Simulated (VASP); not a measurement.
Here is a VASP 6.6.1 calculation.

The input POSCAR:

```
CdS
1.0
    0.0000000000      2.9392750276      2.9392750276
    2.9392750276      0.0000000000      2.9392750276
    2.9392750276      2.9392750276      0.0000000000
Cd S
1 1
Direct
    0.0000000000      0.0000000000      0.0000000000
    0.7500000000      0.7500000000      0.7500000000
```

INCAR.step1

```
SYSTEM = CdS
  PREC = Accurate
  ENCUT = 520
  ISMEAR = -1
  SIGMA = 0.08
  LREAL = .False.
  LASPH = .True.
  NELM = 80
  NBANDS = 16
  GGA = PE
  ALGO = Normal
  EDIFF = 1E-4
  LWAVE = .True.
  LCHARG = .False.
```

Contents of INCAR.step2:

```
SYSTEM = CdS
  PREC = Accurate
  ENCUT = 520
  EDIFF = 1E-6
  ISMEAR = -1
  SIGMA = 0.08
  LREAL = .False.
  LASPH = .True.
  NELM = 80
  ALGO = Normal
  ISIF = 2
  LWAVE = .False.
  LCHARG = .True.
  METAGGA = R2SCAN
  LMIXTAU = .True.
  LELF = .True.
  LVHAR = .True.
  NBANDS = 16
  ISTART = 1
```

File KPOINTS:

```
regular mesh
0
Gamma
  14 14 14
  0 0 0
```

Potentials or basis: VASP PAW PBE potentials, release 64 (Cd, S).

The run is started by

```bash
$ cat potpaw_PBE.64/Cd/POTCAR potpaw_PBE.64/S/POTCAR > POTCAR
$ cp INCAR.step1 INCAR
$ mpirun -np 1 vasp_std > vasp.out
$ cp INCAR.step2 INCAR
$ mpirun -np 1 vasp_std > vasp.out
```

(1) Estimate the band gap on the k mesh.

(2) Estimate the pressure.

Results:

(1) 1.54 eV.

(2) 0.3 GPa.

Caveat: the PAW data sets were made with another functional, which shifts forces and pressure a little.

The r2SCAN single point behind this (2 atoms in its input) needed 92 s on one MPI rank of Intel Xeon 6975P-C (Granite Rapids). The host was shared with other jobs.
